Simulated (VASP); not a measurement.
# LiMg12 (a cell with a defect) in VASP: notebook

The runs below take LiMg12 (a cell with a defect) through single point, with PBE.

Program: VASP 6.6.1. These are calculated values, not measurements. Logs are shortened: lines on timing, memory, paths and dates and some standing lists are left out, and cuts for length are marked.

## 1. The cell of the first run

The cell holds a defect, 13 atoms: a = 6.420 Å, b = 9.630 Å, c = 5.213 Å, α = 90.00°, β = 90.00°, γ = 120.00°.

## 2. Single point, PBE

Input file INCAR:

```
ALGO     = Normal         # electronic algorithm
EDIFF    = 1E-7           # SCF threshold, eV
ENCUT    = 520            # plane-wave cutoff, eV
GGA      = PE             # functional
ISIF     = 2              # what is computed and relaxed
ISMEAR   = -1             # smearing method
LASPH    = T              # aspherical terms in the spheres
LCHARG   = T              # write CHGCAR
LELF     = T              # ELF
LREAL    = F              # projectors in reciprocal space
LVHAR    = T            
LWAVE    = F              # write WAVECAR
NBANDS   = 26             # bands
NELM     = 80             # most SCF steps
PREC     = Accurate       # precision mode
SIGMA    = 0.1            # smearing width, eV
```

Input file KPOINTS:

```
k-points
0
Gamma
  4 3 4
```

Input file POSCAR:

```
LiMg12
1.0
    6.4200000000      0.0000000000      0.0000000000
   -4.8150000000      8.3398250000      0.0000000000
    0.0000000000      0.0000000000      5.2130400000
Mg Li
12 1
Direct
    0.0059352556     -0.0004737589      0.0115927418
    0.1390342820      0.1908059052      0.5125766696
   -0.0342582883      0.3110845510     -0.0509622754
    0.1668635971      0.5755098761      0.5512500107
   -0.0072115539      0.6532343554      0.0481308577
    0.1721447659      0.8926871857      0.5110321656
    0.4932059219     -0.0050722133     -0.0105789609
    0.6737445068      0.2350245570      0.4492070691
    0.5008393601      0.3128122102     -0.0535117239
    0.6989913444      0.5766672116      0.5478306789
    0.5282374242      0.6974479151     -0.0111854944
    0.6609277799      0.8896598723      0.4900483102
    0.3318192442      0.4427564326      1.2478198911
```

Potentials or basis: VASP PAW PBE potentials, release 64 (Mg, Li_sv).

Command:

```console
$ cat potpaw_PBE.64/Mg/POTCAR potpaw_PBE.64/Li_sv/POTCAR > POTCAR
$ mpirun -np 1 vasp_std > vasp.out
```

OUTCAR:

```text
EDIFF = 1E-7
   ENCUT = 520
   GGA = PE
   ISIF = 2
   ISMEAR = -1
   LASPH = T
   LREAL = F
   NELM = 80
   PREC = Accurate

 ion  position               nearest neighbor table
   1  0.006  1.000  0.012-  11 2.99   2 3.05   2 3.06   9 3.12  12 3.15   7 3.15   3 3.15   6 3.17
                             6 3.18   7 3.27   5 3.30  12 3.33
   2  0.139  0.191  0.513-  13 2.51   6 2.98  12 2.99   3 3.01   9 3.03   1 3.05   1 3.06   8 3.24
                             8 3.26   3 3.54   9 3.57   4 3.62
   3  0.966  0.311  0.949-  13 2.56   9 2.99   2 3.01   4 3.03   7 3.05   8 3.08   8 3.08   1 3.15
                             5 3.25   9 3.43   2 3.54
   4  0.167  0.576  0.551-  13 2.57  10 3.01   3 3.03  11 3.04   6 3.04   5 3.06   5 3.09  12 3.12
                             8 3.27  10 3.41  11 3.55   2 3.62
   5  0.993  0.653  0.048-   4 3.06  10 3.08  10 3.08   4 3.09   6 3.13  11 3.23   3 3.25  11 3.26
                             9 3.26   7 3.27   1 3.30   6 3.44
   6  0.172  0.893  0.511-   2 2.98   4 3.04  10 3.05   7 3.07   5 3.13  12 3.15   1 3.17   1 3.18
                             7 3.25  12 3.27   8 3.28   5 3.44
   7  0.493  0.995  0.989-  11 2.98   9 3.05   3 3.05   6 3.07   8 3.12   1 3.15  12 3.17  12 3.18
                             6 3.25   5 3.27   1 3.27   8 3.46
   8  0.674  0.235  0.449-   9 3.06   3 3.08   3 3.08   9 3.08   7 3.12   2 3.24  10 3.25   2 3.26
                             4 3.27   6 3.28  12 3.29   7 3.46
   9  0.501  0.313  0.946-  13 2.56   3 2.99  10 3.03   2 3.03   7 3.05   8 3.06   8 3.08   1 3.12
                             5 3.26   3 3.43   2 3.57  11 3.63
  10  0.699  0.577  0.548-  13 2.57   4 3.01  11 3.02   9 3.03   6 3.05   5 3.08   5 3.08  12 3.16
                             8 3.25   4 3.41  11 3.51
  11  0.528  0.697  0.989-  13 2.52   7 2.98   1 2.99  10 3.02   4 3.04  12 3.06  12 3.07   5 3.23
                             5 3.26  10 3.51   4 3.55   9 3.63
  12  0.661  0.890  0.490-   2 2.99  11 3.06  11 3.07   4 3.12   1 3.15   6 3.15  10 3.16   7 3.17
                             7 3.18   6 3.27   8 3.29   1 3.33
  13  0.332  0.443  0.248-   2 2.51  11 2.52   9 2.56   3 2.56   4 2.57  10 2.57

  LATTYP: Found a simple monoclinic cell.
 ALAT       =     6.4200000000
 B/A-ratio  =     0.8120000000
 C/A-ratio  =     1.3228757108
 COS(beta)  =    -0.1889822286

  Lattice vectors:

 A1 = (   6.4200000000,   0.0000000000,   0.0000000000)
 A2 = (   0.0000000000,   0.0000000000,   5.2130400000)
 A3 = (  -1.6050000000,  -8.3398250000,   0.0000000000)

Analysis of symmetry for initial positions (statically):
=====================================================================
 Subroutine PRICEL returns:
 Original cell was already a primitive cell.

 Routine SETGRP: Setting up the symmetry group for a
 simple monoclinic supercell.

 Subroutine GETGRP returns: Found  1 space group operations
 (whereof  1 operations were pure point group operations)
 out of a pool of  4 trial point group operations.

The static configuration has the point symmetry C_1 .

Analysis of symmetry for dynamics (positions and initial velocities):
=====================================================================
 Subroutine PRICEL returns:
 Original cell was already a primitive cell.

 Routine SETGRP: Setting up the symmetry group for a
 simple monoclinic supercell.

 Subroutine GETGRP returns: Found  1 space group operations
 (whereof  1 operations were pure point group operations)
 out of a pool of  4 trial point group operations.

The dynamic configuration has the point symmetry C_1 .

 Subroutine INISYM returns: Found  1 space group operations
 (whereof  1 operations are pure point group operations),
 and found     1 'primitive' translations

----------------------------------------------------------------------------------------

                                     Primitive cell

  volume of cell :     279.1149

  direct lattice vectors                    reciprocal lattice vectors
     6.420000000  0.000000000  0.000000000     0.155763240  0.089929945  0.000000000
    -4.815000000  8.339825000  0.000000000     0.000000000  0.119906593  0.000000000
     0.000000000  0.000000000  5.213040000     0.000000000  0.000000000  0.191826650

  length of vectors
     6.420000000  9.630000313  5.213040000     0.179859895  0.119906593  0.191826650

  position of ions in fractional coordinates (direct lattice)
     0.005935256  0.999526241  0.011592742
     0.139034282  0.190805905  0.512576670
     0.965741712  0.311084551  0.949037725
     0.166863597  0.575509876  0.551250011
     0.992788446  0.653234355  0.048130858
     0.172144766  0.892687186  0.511032166
     0.493205922  0.994927787  0.989421039
     0.673744507  0.235024557  0.449207069
     0.500839360  0.312812210  0.946488276
     0.698991344  0.576667212  0.547830679
     0.528237424  0.697447915  0.988814506
     0.660927780  0.889659872  0.490048310
     0.331819244  0.442756433  0.247819891

  ion indices of the primitive-cell ions
   primitive index   ion index
                 1           1
                 2           2
                 3           3
                 4           4
                 5           5
                 6           6
                 7           7
                 8           8
                 9           9
                10          10
                11          11
                12          12
                13          13

----------------------------------------------------------------------------------------

 KPOINTS: k-points

Automatic generation of k-mesh.
 Grid dimensions read from file:
 generate k-points for:    4    3    4

 Generating k-lattice:

  Cartesian coordinates                     Fractional coordinates (reciprocal lattice)
     0.038940810  0.022482486  0.000000000     0.250000000  0.000000000  0.000000000
     0.000000000  0.039968864  0.000000000     0.000000000  0.333333333  0.000000000
     0.000000000  0.000000000  0.047956663     0.000000000  0.000000000  0.250000000

  Length of vectors
     0.044964974  0.039968864  0.047956663

  Shift w.r.t. Gamma in fractional coordinates (k-lattice)
     0.000000000  0.000000000  0.000000000

 Subroutine IBZKPT returns following result:
 ===========================================

 Found     26 irreducible k-points:

 Following reciprocal coordinates:
            Coordinates               Weight
  0.000000  0.000000  0.000000      1.000000
  0.250000  0.000000  0.000000      2.000000
  0.500000  0.000000  0.000000      1.000000
  0.000000  0.333333  0.000000      2.000000
  0.250000  0.333333  0.000000      2.000000
  0.500000  0.333333  0.000000      2.000000
[... 16 lines left out ...]
  0.000000  0.333333  0.500000      2.000000
  0.250000  0.333333  0.500000      2.000000
 [... further k-points ...]
   k-points           NKPTS =     26   k-points in BZ     NKDIM =     26   number of bands    NBANDS=     26
   number of dos      NEDOS =    301   number of ions     NIONS =     13
   total plane-waves  NPLWV = 138240
   dimension x,y,z NGX =    48 NGY =   72 NGZ =   40
   dimension x,y,z NGXF=    96 NGYF=  144 NGZF=   80
   ions per type =              12   1
   NGX,Y,Z   is equivalent  to a cutoff of  12.43, 12.43, 12.76 a.u.
   NGXF,Y,Z  is equivalent  to a cutoff of  24.86, 24.86, 25.51 a.u.
 SYSTEM =  unknown system
   PREC   = accura    normal or accurate (medium, high low for compatibility)
   ISTART =      0    job   : 0-new  1-cont  2-samecut
   ICHARG =      2    charge: 1-file 2-atom 10-const
   ISPIN  =      1    spin polarized calculation?
   LNONCOLLINEAR =      F non collinear calculations
   LSORBIT =      F    spin-orbit coupling
   LASPH  =      T    aspherical Exc in radial PAW
   ENCUT  =  520.0 eV  38.22 Ry    6.18 a.u.  11.94 17.91  9.69*2*pi/ulx,y,z
   NELM   =     80;   NELMIN=  2; NELMDL= -5     # of ELM steps
   EDIFF  = 0.1E-06   stopping-criterion for ELM
   LREAL  =      F    real-space projection
   EDIFFG = 0.1E-05   stopping-criterion for IOM
   NSW    =      0    number of steps for IOM
   IBRION =     -1    ionic relax: 0-MD 1-quasi-New 2-CG
   NFREE  =      0    steps in history (QN), initial steepest desc. (CG)
   ISIF   =      2    stress and relaxation
   ISYM   =      2    0-nonsym 1-usesym 2-fastsym
   POTIM  = 0.5000    time-step for ionic-motion
   TEBEG  =    0.0;   TEEND  =   0.0 temperature during run
   PSTRESS=    0.0 pullay stress
   NELECT =      27.0000    total number of electrons
   NUPDOWN=      -1.0000    fix difference up-down
   EMIN   =  10.00;   EMAX   =-10.00  energy-range for DOS
   EFERMI =   0.00;   METHOD = LEGACY
   ISMEAR =    -1;   SIGMA  =   0.10  broadening in eV -4-tet -1-fermi 0-gaus
   EFERMI_NEDOS =   21; number of points for ismear=-14 and -15
   IALGO  =     38    algorithm
   IMIX   =      4    mixing-type and parameters
     AMIX     =   0.40;   BMIX     =  1.00
     AMIX_MAG =   1.60;   BMIX_MAG =  1.00
  volume/ion in A,a.u.               =      21.47       144.89
  Fermi-wavevector in a.u.,A,eV,Ry     =   0.751511  1.420149  7.684136  0.564768
  Thomas-Fermi vector in A             =   1.848508
   LORBIT       =      0    0 simple, 1 ext, 2 COOP (PROOUT), +10 PAW based schemes
   GGA     = PE    functional components
   LHFCALC =     F    Hartree Fock is set to
   AEXX    =    0.0000 exact exchange contribution
   IVDW    =     0    specifies the selected vdW correction
   LEPSILON=     F    determine dielectric tensor
   LRPA    =     F    only Hartree local field effects (RPA)
 non-spin polarized calculation
  energy-cutoff  :      520.00
  volume of cell :      279.11
 maximum number of plane-waves:      7534
   NGX = 23   NGY = 35   NGZ = 19

 number of electron      27.0000003 magnetization

 Free energy of the ion-electron system (eV)
  ---------------------------------------------------
  ext. energy  EPLUGINS =         0.00000000
  ---------------------------------------------------
  free energy    TOTEN  =       -18.75342635 eV

  energy without entropy =      -18.57950748  energy(sigma->0) =      -18.66646692

 E-fermi :   2.7937     XC(G=0):  -8.5754

 val. band max:        2.7859067387   @ k =   0.2500   0.0000   0.0000
 cond. band min:       2.7971403177   @ k =   0.0000   0.0000   0.0000
 fundamental gap:      0.0112335789
 Fermi energy:         2.7937042137

 k-point     1 :       0.0000    0.0000    0.0000
  band No.  band energies     occupation
      1     -43.7855      2.00000
      2      -4.1888      2.00000
      3      -2.1924      2.00000
      4      -1.9475      2.00000
      5      -0.5433      2.00000
      6      -0.4529      2.00000
[... 17 lines left out ...]
     24       5.5763      0.00000
     25       5.8677      0.00000

 k-point     2 :       0.2500    0.0000    0.0000
  band No.  band energies     occupation
      1     -43.7855      2.00000
      2      -3.8916      2.00000
      3      -2.5742      2.00000
      4      -1.7827      2.00000
      5      -1.4968      2.00000
      6      -0.9513      2.00000
[... 608 lines left out ...]
 k-point    24 :       0.2500    0.3333    0.5000
  band No.  band energies     occupation
      1     -43.7855      2.00000
      2      -2.2467      2.00000
      3      -2.1724      2.00000
      4      -2.1111      2.00000
      5      -1.7739      2.00000
      6      -0.8345      2.00000
[... 17 lines left out ...]
     24       7.5875      0.00000
     25       7.7028      0.00000

 [... further k-points ...]

 [bands above 25 left out]

------------------------ aborting loop because EDIFF is reached ----------------------------------------

  FORCE on cell =-STRESS in cart. coord.  units (eV):
  Direction    XX          YY          ZZ          XY          YZ          ZX
  --------------------------------------------------------------------------------------
  -------------------------------------------------------------------------------------
  Total        2.7952305      4.5828760      6.2651311     -0.4524544      0.1436958     -0.3039200
  in kB       16.0452016     26.3066572     35.9631497     -2.5971820      0.8248438     -1.7445636
  external PRESSURE =      26.1050029 kB  Pullay stress =       0.0000000 kB

 VOLUME and BASIS-vectors are now :
 -----------------------------------------------------------------------------
  energy-cutoff  :      520.00
  volume of cell :      279.11
      direct lattice vectors                 reciprocal lattice vectors
     6.420000000  0.000000000  0.000000000     0.155763240  0.089929945  0.000000000
    -4.815000000  8.339825000  0.000000000     0.000000000  0.119906593  0.000000000
     0.000000000  0.000000000  5.213040000     0.000000000  0.000000000  0.191826650

 POSITION                                       TOTAL-FORCE (eV/Angst)
 -----------------------------------------------------------------------------------
     -4.77461      8.33587      0.06043         0.001731     -0.005121     -0.013900
     -0.02613      1.59129      2.67208         0.002012     -0.000020      0.002757
      4.70219      2.59439      4.94737         0.008814     -0.001961     -0.011361
     -1.69982      4.79965      2.87369         0.008680     -0.000106      0.007205
      3.22838      5.44786      0.25091         0.000582      0.004332     -0.004271
     -3.19312      7.44485      2.66403         0.001821      0.002796     -0.002313
     -1.62420      8.29752      5.15789        -0.000953     -0.002882      0.000431
      3.19380      1.96006      2.34173         0.001331     -0.004575      0.009344
      1.70920      2.60880      4.93408        -0.008443     -0.001262     -0.007626
      1.71087      4.80930      2.85586        -0.009104     -0.000577      0.009581
      0.03307      5.81659      5.15473        -0.001163      0.000145     -0.007300
     -0.04056      7.41961      2.55464        -0.001502      0.001884      0.010859
     -0.00159      3.69251      1.29190        -0.003807      0.007347      0.006595
 -----------------------------------------------------------------------------------
    total drift:                                0.000086      0.000769     -0.000091

  FREE ENERGIE OF THE ION-ELECTRON SYSTEM (eV)
  ---------------------------------------------------
  free  energy   TOTEN  =       -18.7534263479 eV

  energy  without entropy=      -18.5795074845  energy(sigma->0) =      -18.66646692
```

It took 3 min on 1 thread of Intel Xeon Platinum 8559C (Emerald Rapids), shared host; peak memory 0.44 GiB.

What came out:

| Item | Value |
| --- | --- |
| Free energy | -18.7534 eV |
| Largest force | 0.015 eV/Å |
| Band gap on the k mesh | zero (an odd number of electrons rules out a gap without spin polarisation) |

Forces on the atoms (eV/Å):
```
Mg   0.002 -0.005 -0.014
Mg   0.002  0.000  0.003
Mg   0.009 -0.002 -0.011
Mg   0.009  0.000  0.007
Mg   0.001  0.004 -0.004
Mg   0.002  0.003 -0.002
Mg  -0.001 -0.003  0.000
Mg   0.001 -0.005  0.009
Mg  -0.008 -0.001 -0.008
Mg  -0.009 -0.001  0.010
Mg  -0.001  0.000 -0.007
Mg  -0.002  0.002  0.011
Li  -0.004  0.007  0.007
```

Caveat: the cutoff is under 1.25 times the usual one of these potentials, so pressure, stress and relaxed cells hold a basis-set (Pulay) error.

(Continued in part 2 of 2.)
